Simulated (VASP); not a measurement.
# TiCo (Pm-3m) in VASP: single point with PBE

Aim: the single point of TiCo with PBE.

All numbers are computed with VASP 6.6.1; they aren't measurements. Logs are shortened: lines on timing, memory, paths and dates and some standing lists are left out, and cuts for length are marked.

## (1) The cell of the first run

It takes space group Pm-3m (No. 221, cubic). Conventional cell: a = 2.940 Å, b = 2.940 Å, c = 2.940 Å, α = 90.00°, β = 90.00°, γ = 90.00°. Co (site symmetry m-3m) has 8 Ti at 2.55 Å and 6 Co at 2.94 Å within 3.4 Å. Ti (site symmetry m-3m) has 8 Co at 2.55 Å and 6 Ti at 2.94 Å within 3.4 Å.

## (2) Single point, PBE

INCAR

```
ALGO = Normal
EDIFF = 1E-6
ENCUT = 600
GGA = PE
GGA_COMPAT = F
ISIF = 2
ISMEAR = 0
LASPH = T
LCHARG = F
LREAL = F
LWAVE = F
NBANDS = 18
NELM = 120
PREC = Accurate
SIGMA = 0.1
```

KPOINTS

```
k-points
0
Gamma
  6 6 6
```

POSCAR

```
TiCo
1.0
    2.9400000000      0.0000000000      0.0000000000
    0.0000000000      2.9400000000      0.0000000000
    0.0000000000      0.0000000000      2.9400000000
Co Ti
1 1
Direct
    0.0000000000      0.0000000000      0.0000000000
    0.5000000000      0.5000000000      0.5000000000
```

Potentials or basis: VASP PAW PBE potentials, release 64 (Co, Ti_sv).

Command:

```
cat potpaw_PBE.64/Co/POTCAR potpaw_PBE.64/Ti_sv/POTCAR > POTCAR
mpirun -np 1 vasp_std > vasp.out
```

OUTCAR:

```text
EDIFF = 1E-6
   ENCUT = 600
   GGA = PE
   ISIF = 2
   ISMEAR = 0
   LASPH = T
   LREAL = F
   NELM = 120
   PREC = Accurate

 ion  position               nearest neighbor table
   1  0.000  0.000  0.000-   2 2.55   2 2.55   2 2.55   2 2.55   2 2.55   2 2.55   2 2.55   2 2.55

   2  0.500  0.500  0.500-   1 2.55   1 2.55   1 2.55   1 2.55   1 2.55   1 2.55   1 2.55   1 2.55

  LATTYP: Found a simple cubic cell.
 ALAT       =     2.9400000000

  Lattice vectors:

 A1 = (   2.9400000000,   0.0000000000,   0.0000000000)
 A2 = (   0.0000000000,   2.9400000000,   0.0000000000)
 A3 = (   0.0000000000,   0.0000000000,   2.9400000000)

Analysis of symmetry for initial positions (statically):
=====================================================================
 Subroutine PRICEL returns:
 Original cell was already a primitive cell.

 Routine SETGRP: Setting up the symmetry group for a
 simple cubic supercell.

 Subroutine GETGRP returns: Found 48 space group operations
 (whereof 48 operations were pure point group operations)
 out of a pool of 48 trial point group operations.

The static configuration has the point symmetry O_h .

Analysis of symmetry for dynamics (positions and initial velocities):
=====================================================================
 Subroutine PRICEL returns:
 Original cell was already a primitive cell.

 Routine SETGRP: Setting up the symmetry group for a
 simple cubic supercell.

 Subroutine GETGRP returns: Found 48 space group operations
 (whereof 48 operations were pure point group operations)
 out of a pool of 48 trial point group operations.

The dynamic configuration has the point symmetry O_h .

 Subroutine INISYM returns: Found 48 space group operations
 (whereof 48 operations are pure point group operations),
 and found     1 'primitive' translations

----------------------------------------------------------------------------------------

                                     Primitive cell

  volume of cell :      25.4122

  direct lattice vectors                    reciprocal lattice vectors
     2.940000000  0.000000000  0.000000000     0.340136054  0.000000000  0.000000000
     0.000000000  2.940000000  0.000000000     0.000000000  0.340136054  0.000000000
     0.000000000  0.000000000  2.940000000     0.000000000  0.000000000  0.340136054

[... 73 lines left out ...]
   LNONCOLLINEAR =      F non collinear calculations
   LSORBIT =      F    spin-orbit coupling
   LASPH  =      T    aspherical Exc in radial PAW
   ENCUT  =  600.0 eV  44.10 Ry    6.64 a.u.   5.87  5.87  5.87*2*pi/ulx,y,z
   NELM   =    120;   NELMIN=  2; NELMDL= -5     # of ELM steps
   EDIFF  = 0.1E-05   stopping-criterion for ELM
   LREAL  =      F    real-space projection
   EDIFFG = 0.1E-04   stopping-criterion for IOM
   NSW    =      0    number of steps for IOM
   IBRION =     -1    ionic relax: 0-MD 1-quasi-New 2-CG
   NFREE  =      0    steps in history (QN), initial steepest desc. (CG)
   ISIF   =      2    stress and relaxation
   ISYM   =      2    0-nonsym 1-usesym 2-fastsym
   POTIM  = 0.5000    time-step for ionic-motion
   TEBEG  =    0.0;   TEEND  =   0.0 temperature during run
   PSTRESS=    0.0 pullay stress
   NELECT =      21.0000    total number of electrons
   NUPDOWN=      -1.0000    fix difference up-down
   EMIN   =  10.00;   EMAX   =-10.00  energy-range for DOS
   EFERMI =   0.00;   METHOD = LEGACY
   ISMEAR =     0;   SIGMA  =   0.10  broadening in eV -4-tet -1-fermi 0-gaus
   EFERMI_NEDOS =   21; number of points for ismear=-14 and -15
   IALGO  =     38    algorithm
   IMIX   =      4    mixing-type and parameters
     AMIX     =   0.40;   BMIX     =  1.00
     AMIX_MAG =   1.60;   BMIX_MAG =  1.00
  volume/ion in A,a.u.               =      12.71        85.74
  Fermi-wavevector in a.u.,A,eV,Ry     =   1.536269  2.903127 32.111415  2.360122
  Thomas-Fermi vector in A             =   2.642941
   LORBIT       =      0    0 simple, 1 ext, 2 COOP (PROOUT), +10 PAW based schemes
   GGA     = PE    functional components
   LHFCALC =     F    Hartree Fock is set to
   AEXX    =    0.0000 exact exchange contribution
   IVDW    =     0    specifies the selected vdW correction
   LEPSILON=     F    determine dielectric tensor
   LRPA    =     F    only Hartree local field effects (RPA)
 non-spin polarized calculation
 Gauss-broadening in eV      SIGMA  =   0.10
  energy-cutoff  :      600.00
  volume of cell :       25.41
 maximum number of plane-waves:       868
 NGX is ok and might be reduce to    24

 number of electron      21.0000005 magnetization

 Free energy of the ion-electron system (eV)
  ---------------------------------------------------
  ext. energy  EPLUGINS =         0.00000000
  ---------------------------------------------------
  free energy    TOTEN  =       -15.65243104 eV

  energy without entropy =      -15.64031654  energy(sigma->0) =      -15.64637379

 E-fermi :  10.4264     XC(G=0): -12.8272

 val. band max:       10.3986256364   @ k =   0.5000   0.1667   0.0000
 cond. band min:      10.4970664640   @ k =   0.5000   0.3333   0.3333
 fundamental gap:      0.0984408276
 Fermi energy:        10.4263797351

 k-point     1 :       0.0000    0.0000    0.0000
  band No.  band energies     occupation
      1     -46.6668      2.00000
      2     -22.7399      2.00000
      3     -22.7399      2.00000
      4     -22.7399      2.00000
      5       2.6729      2.00000
      6       6.5241      2.00000
[... 397 lines left out ...]
      5       7.9867      2.00000
      6       7.9867      2.00000
[... 10 lines left out ...]
     17      19.2743      0.00000
     18      19.2743      0.00000

------------------------ aborting loop because EDIFF is reached ----------------------------------------

  FORCE on cell =-STRESS in cart. coord.  units (eV):
  Direction    XX          YY          ZZ          XY          YZ          ZX
  --------------------------------------------------------------------------------------
  -------------------------------------------------------------------------------------
  Total        0.9411948      0.9411948      0.9411948      0.0000000      0.0000000     -0.0000000
  in kB       59.3400793     59.3400793     59.3400793      0.0000000      0.0000000     -0.0000000
  external PRESSURE =      59.3400793 kB  Pullay stress =       0.0000000 kB

 VOLUME and BASIS-vectors are now :
 -----------------------------------------------------------------------------
  energy-cutoff  :      600.00
  volume of cell :       25.41
      direct lattice vectors                 reciprocal lattice vectors
     2.940000000  0.000000000  0.000000000     0.340136054  0.000000000  0.000000000
     0.000000000  2.940000000  0.000000000     0.000000000  0.340136054  0.000000000
     0.000000000  0.000000000  2.940000000     0.000000000  0.000000000  0.340136054

 POSITION                                       TOTAL-FORCE (eV/Angst)
 -----------------------------------------------------------------------------------
      0.00000      0.00000      0.00000         0.000000      0.000000      0.000000
      1.47000      1.47000      1.47000         0.000000      0.000000      0.000000
 -----------------------------------------------------------------------------------
    total drift:                                0.000000      0.000000     -0.000000

  FREE ENERGIE OF THE ION-ELECTRON SYSTEM (eV)
  ---------------------------------------------------
  free  energy   TOTEN  =       -15.6524310440 eV

  energy  without entropy=      -15.6403165443  energy(sigma->0) =      -15.64637379
```

OSZICAR:

```text
N       E                     dE             d eps       ncg     rms          rms(c)
DAV:   1     0.177372424490E+03    0.17737E+03   -0.10958E+04   728   0.160E+03
DAV:   2    -0.307759892688E+01   -0.18045E+03   -0.17431E+03   730   0.372E+02
DAV:   3    -0.172878520407E+02   -0.14210E+02   -0.13982E+02  1108   0.991E+01
DAV:   4    -0.178950811400E+02   -0.60723E+00   -0.60304E+00   892   0.161E+01
DAV:   5    -0.179146190926E+02   -0.19538E-01   -0.19535E-01   874   0.300E+00    0.135E+01
DAV:   6    -0.159557157878E+02    0.19589E+01   -0.84548E+00   778   0.414E+01    0.544E+00
DAV:   7    -0.186094886376E+02   -0.26538E+01   -0.19762E+01   928   0.375E+01    0.235E+01
DAV:   8    -0.156539622111E+02    0.29555E+01   -0.12512E+01   900   0.314E+01    0.199E+00
DAV:   9    -0.156828464395E+02   -0.28884E-01   -0.21638E-01   812   0.410E+00    0.213E+00
DAV:  10    -0.156541786327E+02    0.28668E-01   -0.75653E-02   956   0.325E+00    0.538E-01
DAV:  11    -0.156530397776E+02    0.11389E-02   -0.34946E-03   874   0.578E-01    0.301E-01
DAV:  12    -0.156524487502E+02    0.59103E-03   -0.14632E-03   952   0.290E-01    0.645E-02
DAV:  13    -0.156524440651E+02    0.46851E-05   -0.74746E-05   770   0.782E-02    0.476E-02
DAV:  14    -0.156524339750E+02    0.10090E-04   -0.23219E-05   854   0.542E-02    0.156E-02
DAV:  15    -0.156524311363E+02    0.28386E-05   -0.45616E-06   782   0.168E-02    0.439E-03
DAV:  16    -0.156524310440E+02    0.92288E-07   -0.42952E-07   372   0.732E-03
   1 F= -.15652431E+02 E0= -.15646374E+02  d E =-.121145E-01
```

Run time: 9.9 s. Hardware: 1 thread of Intel Xeon 8481C, shared host; peak memory 0.14 GiB.

What came out:

```yaml
Free_energy: -15.6524 eV
Pressure: 5.9 GPa
Band_gap_on_the_k_mesh: zero (an odd number of electrons rules out a gap without spin polarisation)
```

Caveat: the cell stands under pressure; the run has no spin polarisation.

The gap in the log of VASP goes by the Fermi energy; the results here count the filled bands.